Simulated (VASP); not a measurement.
# Ti2C in VASP: further runs, part 2 of 3

VASP 6.6.1. Earlier steps stand in the parts before.

## Step 3: Single point, LDA

This run uses another cell than the first one.

INCAR reads:

```
SYSTEM = Ti2C
ALGO = Normal
DIPOL = 0.5 0.5 0.500
EDIFF = 1E-6
ENCUT = 520
GGA_COMPAT = .FALSE.
IDIPOL = 3
ISIF = 2
ISMEAR = -1
LASPH = .TRUE.
LCHARG = .FALSE.
LDIPOL = .TRUE.
LREAL = .FALSE.
LWAVE = .FALSE.
NBANDS = 37
NELM = 120
NELMDL = -8
PREC = Accurate
SIGMA = 0.1
```

KPOINTS reads:

```
k-points
0
G
  6 6 1
  0 0 0
```

POSCAR reads:

```
Ti2C
1.0
    3.0813960000      0.0000000000      0.0000000000
   -1.5406980000      2.6685680000      0.0000000000
    0.0000000000      0.0000000000     20.0906254448
Ti C
4 2
Direct
    0.0000000460      0.0000000920      0.4368632260
    0.6666666831      0.3333333662      0.3235339795
    0.6666667751      0.3333335502      0.6764660205
    0.3333334122      0.6666668245      0.5631367740
    0.3333333646      0.6666667291      0.3801986027
    0.0000000937      0.0000001874      0.6198013973
```

Potentials or basis: VASP PAW LDA potentials, release 64 (Ti_sv, C).

Run with:

```sh
> cat potpaw_LDA.64/Ti_sv/POTCAR potpaw_LDA.64/C/POTCAR > POTCAR
> mpirun -np 1 vasp_std > vasp.out
```

OUTCAR:

```text
SYSTEM = Ti2C
   EDIFF = 1E-6
   ENCUT = 520
   ISIF = 2
   ISMEAR = -1
   LASPH = .TRUE.
   LREAL = .FALSE.
   NELM = 120
   NELMDL = -8
   PREC = Accurate

 ion  position               nearest neighbor table
   1  0.000  0.000  0.437-   5 2.11   5 2.11   5 2.11   2 2.89   2 2.89   2 2.89
   2  0.667  0.333  0.324-   5 2.11   5 2.11   5 2.11   1 2.89   1 2.89   1 2.89
   3  0.667  0.333  0.676-   6 2.11   6 2.11   6 2.11   4 2.89   4 2.89   4 2.89
   4  0.333  0.667  0.563-   6 2.11   6 2.11   6 2.11   3 2.89   3 2.89   3 2.89
   5  0.333  0.667  0.380-   2 2.11   2 2.11   1 2.11   1 2.11   2 2.11   1 2.11
   6  0.000  0.000  0.620-   3 2.11   3 2.11   4 2.11   4 2.11   3 2.11   4 2.11

  LATTYP: Found a hexagonal cell.
 ALAT       =     3.0813960000
 C/A-ratio  =     6.5199751816

  Lattice vectors:

 A1 = (   3.0813960000,   0.0000000000,   0.0000000000)
 A2 = (  -1.5406980000,   2.6685680000,   0.0000000000)
 A3 = (   0.0000000000,   0.0000000000,  20.0906254448)

Analysis of symmetry for initial positions (statically):
=====================================================================
 Subroutine PRICEL returns:
 Original cell was already a primitive cell.

 Routine SETGRP: Setting up the symmetry group for a
 hexagonal supercell.

 Subroutine GETGRP returns: Found 12 space group operations
 (whereof  6 operations were pure point group operations)
 out of a pool of 24 trial point group operations.

The static configuration has the point symmetry C_3v.
 The point group associated with its full space group is D_3d.

Analysis of symmetry for dynamics (positions and initial velocities):
=====================================================================
 Subroutine PRICEL returns:
 Original cell was already a primitive cell.

 Routine SETGRP: Setting up the symmetry group for a
 hexagonal supercell.

 Subroutine GETGRP returns: Found 12 space group operations
 (whereof  6 operations were pure point group operations)
 out of a pool of 24 trial point group operations.

The dynamic configuration has the point symmetry C_3v.
 The point group associated with its full space group is D_3d.

 Subroutine INISYM returns: Found 12 space group operations
 (whereof  6 operations are pure point group operations),
 and found     1 'primitive' translations

----------------------------------------------------------------------------------------

                                     Primitive cell

  volume of cell :     165.2035

  direct lattice vectors                    reciprocal lattice vectors
     3.081396000  0.000000000  0.000000000     0.324528233  0.187366408  0.000000000
    -1.540698000  2.668568000  0.000000000     0.000000000  0.374732816  0.000000000
     0.000000000  0.000000000 20.090625445     0.000000000  0.000000000  0.049774458

  length of vectors
     3.081396000  3.081396680 20.090625445     0.374732898  0.374732816  0.049774458

  position of ions in fractional coordinates (direct lattice)
     0.000000046  0.000000092  0.436863226
     0.666666683  0.333333366  0.323533979
     0.666666775  0.333333550  0.676466021
     0.333333412  0.666666824  0.563136774
     0.333333365  0.666666729  0.380198603
     0.000000094  0.000000187  0.619801397

  ion indices of the primitive-cell ions
   primitive index   ion index
                 1           1
                 2           2
[... 41 lines left out ...]
   number of dos      NEDOS =    301   number of ions     NIONS =      6
   total plane-waves  NPLWV =  86400
   dimension x,y,z NGX =    24 NGY =   24 NGZ =  150
   dimension x,y,z NGXF=    48 NGYF=   48 NGZF=  300
   ions per type =               4   2
   NGX,Y,Z   is equivalent  to a cutoff of  12.95, 12.95, 12.41 a.u.
   NGXF,Y,Z  is equivalent  to a cutoff of  25.90, 25.90, 24.82 a.u.
 SYSTEM =  Ti2C
   PREC   = accura    normal or accurate (medium, high low for compatibility)
   ISTART =      0    job   : 0-new  1-cont  2-samecut
   ICHARG =      2    charge: 1-file 2-atom 10-const
   ISPIN  =      1    spin polarized calculation?
   LNONCOLLINEAR =      F non collinear calculations
   LSORBIT =      F    spin-orbit coupling
   LASPH  =      T    aspherical Exc in radial PAW
   ENCUT  =  520.0 eV  38.22 Ry    6.18 a.u.   5.73  5.73 37.36*2*pi/ulx,y,z
   NELM   =    120;   NELMIN=  2; NELMDL= -8     # of ELM steps
   EDIFF  = 0.1E-05   stopping-criterion for ELM
   LREAL  =      F    real-space projection
   EDIFFG = 0.1E-04   stopping-criterion for IOM
   NSW    =      0    number of steps for IOM
   IBRION =     -1    ionic relax: 0-MD 1-quasi-New 2-CG
   NFREE  =      0    steps in history (QN), initial steepest desc. (CG)
   ISIF   =      2    stress and relaxation
   ISYM   =      2    0-nonsym 1-usesym 2-fastsym
   POTIM  = 0.5000    time-step for ionic-motion
   TEBEG  =    0.0;   TEEND  =   0.0 temperature during run
   PSTRESS=    0.0 pullay stress
   NELECT =      56.0000    total number of electrons
   NUPDOWN=      -1.0000    fix difference up-down
   EMIN   =  10.00;   EMAX   =-10.00  energy-range for DOS
   EFERMI =   0.00;   METHOD = LEGACY
   ISMEAR =    -1;   SIGMA  =   0.10  broadening in eV -4-tet -1-fermi 0-gaus
   EFERMI_NEDOS =   21; number of points for ismear=-14 and -15
   IALGO  =     38    algorithm
   IMIX   =      4    mixing-type and parameters
     AMIX     =   0.40;   BMIX     =  1.00
     AMIX_MAG =   1.60;   BMIX_MAG =  1.00
  volume/ion in A,a.u.               =      27.53       185.81
  Fermi-wavevector in a.u.,A,eV,Ry     =   1.141470  2.157065 17.727756  1.302953
  Thomas-Fermi vector in A             =   2.278170
   LORBIT       =      0    0 simple, 1 ext, 2 COOP (PROOUT), +10 PAW based schemes
   GGA     = CA    functional components
   LHFCALC =     F    Hartree Fock is set to
   AEXX    =    0.0000 exact exchange contribution
   IVDW    =     0    specifies the selected vdW correction
   LEPSILON=     F    determine dielectric tensor
   LRPA    =     F    only Hartree local field effects (RPA)
 non-spin polarized calculation
  energy-cutoff  :      520.00
  volume of cell :      165.20
 maximum number of plane-waves:      4492
 NGX is ok and might be reduce to    24
   NGX = 11   NGY = 11   NGZ = 75

 dipolmoment           0.000000      0.000000      0.000000 electrons x Angstroem

 number of electron      55.9999993 magnetization

 dipolmoment           0.000000      0.000000     -0.000000 electrons x Angstroem

 Free energy of the ion-electron system (eV)
  ---------------------------------------------------
  ext. energy  EPLUGINS =         0.00000000
  ---------------------------------------------------
  free energy    TOTEN  =       -56.58248749 eV

  energy without entropy =      -56.34940862  energy(sigma->0) =      -56.46594805

 E-fermi :   1.7113     XC(G=0):  -6.8078

 val. band max:        1.6786196998   @ k =   0.3333   0.3333   0.0000
 cond. band min:       1.7502432969   @ k =   0.1667   0.1667   0.0000
 fundamental gap:      0.0716235970
 Fermi energy:         1.7112640575

 k-point     1 :       0.0000    0.0000    0.0000
  band No.  band energies     occupation
      1     -54.4640      2.00000
      2     -54.4630      2.00000
      3     -54.2700      2.00000
      4     -54.2417      2.00000
      5     -31.3841      2.00000
      6     -31.3461      2.00000
[... 269 lines left out ...]
     36       4.3032      0.00000
     37       4.5304      0.00000

------------------------ aborting loop because EDIFF is reached ----------------------------------------

 vacuum level on the upper side and lower side of the slab       (xc-potential included)        -0.306        -0.306

  FORCE on cell =-STRESS in cart. coord.  units (eV):
  Direction    XX          YY          ZZ          XY          YZ          ZX
  --------------------------------------------------------------------------------------
  -------------------------------------------------------------------------------------
  Total       -5.5525751     -5.5525784     -4.1579047      0.0000000      0.0000000     -0.0000000
  in kB      -53.8500091    -53.8500408    -40.3242104      0.0000000      0.0000000     -0.0000000
  external PRESSURE =     -49.3414201 kB  Pullay stress =       0.0000000 kB

 VOLUME and BASIS-vectors are now :
 -----------------------------------------------------------------------------
  energy-cutoff  :      520.00
  volume of cell :      165.20
      direct lattice vectors                 reciprocal lattice vectors
     3.081396000  0.000000000  0.000000000     0.324528233  0.187366408  0.000000000
    -1.540698000  2.668568000  0.000000000     0.000000000  0.374732816  0.000000000
     0.000000000  0.000000000 20.090625445     0.000000000  0.000000000  0.049774458

 POSITION                                       TOTAL-FORCE (eV/Angst)
 -----------------------------------------------------------------------------------
     -0.00000      0.00000      8.77686        -0.000000     -0.000000     -0.159097
      1.54070      0.88952      6.50000        -0.000000     -0.000000      0.991022
      1.54070      0.88952     13.59063         0.000000      0.000000     -0.991022
     -0.00000      1.77905     11.31377        -0.000000     -0.000000      0.159097
      0.00000      1.77905      7.63843         0.000000     -0.000000     -0.518438
      0.00000      0.00000     12.45220        -0.000000      0.000000      0.518438
 -----------------------------------------------------------------------------------
    total drift:                                0.000000     -0.002385      0.000120

  FREE ENERGIE OF THE ION-ELECTRON SYSTEM (eV)
  ---------------------------------------------------
  free  energy   TOTEN  =       -56.5824874876 eV

  energy  without entropy=      -56.3494086185  energy(sigma->0) =      -56.46594805

 vacuum level on the upper side and lower side of the slab         6.024         6.024
```

Wall time 86 s (1 thread of AMD EPYC 7R13, shared host); peak memory 0.23 GiB.

Results:

```yaml
Free_energy: -56.5825 eV
Largest_force: 0.991 eV/Å
Band_gap_on_the_k_mesh: zero (bands 28 and 29 overlap by 0.36 eV)
```

Forces on the atoms (eV/Å):
```
Ti   0.000  0.000 -0.159
Ti   0.000  0.000  0.991
Ti   0.000  0.000 -0.991
Ti   0.000  0.000  0.159
C    0.000  0.000 -0.518
C    0.000  0.000  0.518
```

Caveat: the k points lie up to 0.39 Å⁻¹ apart.

(Part 2 of 3 ends here.)

The gap in the log of VASP goes by the Fermi energy; the results here count the filled bands.